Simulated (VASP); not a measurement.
Write the native input for VASP 6.6.1 that does the following.

* Task: single point
* Functional: PBE
* Potentials or basis: VASP PAW PBE potentials, release 64 (Se)
* Cutoff: 500 eV
* k mesh: 3 × 3 × 4
* Occupations: gaussian, width 0.1 eV
* Spin: no spin polarisation
* Dipole correction: no
* Further INCAR settings: ALGO = Normal; EDIFF = 1e-06; NBANDS = 27

The structure of Se lies in POSCAR:

```
Se
1.0
    6.0645918500      0.0000000000      0.0000000000
   -3.0322959300      5.2520906100      0.0000000000
    0.0000000000      0.0000000000      5.0661529800
Se
6
Direct
    0.0000000000      0.0000000000      0.0000000000
    0.5000000000      0.0000000000      0.5000000000
    0.5000000000      0.5000000000      0.5000000000
    0.0000000000      0.5000000000      0.5000000000
    0.3333333300      0.6666666700      0.0000000000
    0.6666666700      0.3333333300      0.0000000000
```

This isn't the form of Se at room conditions, which is trigonal, of chains.

These files were run (other wordings do the same):

INCAR

```
PREC     = Accurate       # precision mode
ENCUT    = 500            # plane-wave cutoff, eV
EDIFF    = 1E-6           # SCF threshold, eV
ISMEAR   = 0              # smearing method
SIGMA    = 0.1            # smearing width, eV
LREAL    = False          # projectors in reciprocal space
LASPH    = True           # aspherical terms in the spheres
NELM     = 120            # most SCF steps
ALGO     = Normal         # electronic algorithm
ISIF     = 2              # what is computed and relaxed
LWAVE    = False          # write WAVECAR
LCHARG   = False          # write CHGCAR
GGA      = PE             # functional
NBANDS   = 27             # bands
GGA_COMPAT= False
```

KPOINTS

```
Automatic mesh
0
Gamma
  3 3 4
```

Potentials or basis: VASP PAW PBE potentials, release 64 (Se).

Command:

```sh
$ cat potpaw_PBE.64/Se/POTCAR > POTCAR
$ mpirun -np 1 vasp_std > vasp.out
```

Results of the run:

* Pressure: -7.0 GPa
* Band gap on the k mesh: zero (bands 18 and 19 overlap by 1.12 eV)

Caveat: the k points lie up to 0.40 Å⁻¹ apart, too coarse for converged energies and pressures of a metal.

Run time: 100 s on 1 thread of Intel Xeon 8259CL, with other jobs on the host, peak memory 0.27 GiB.
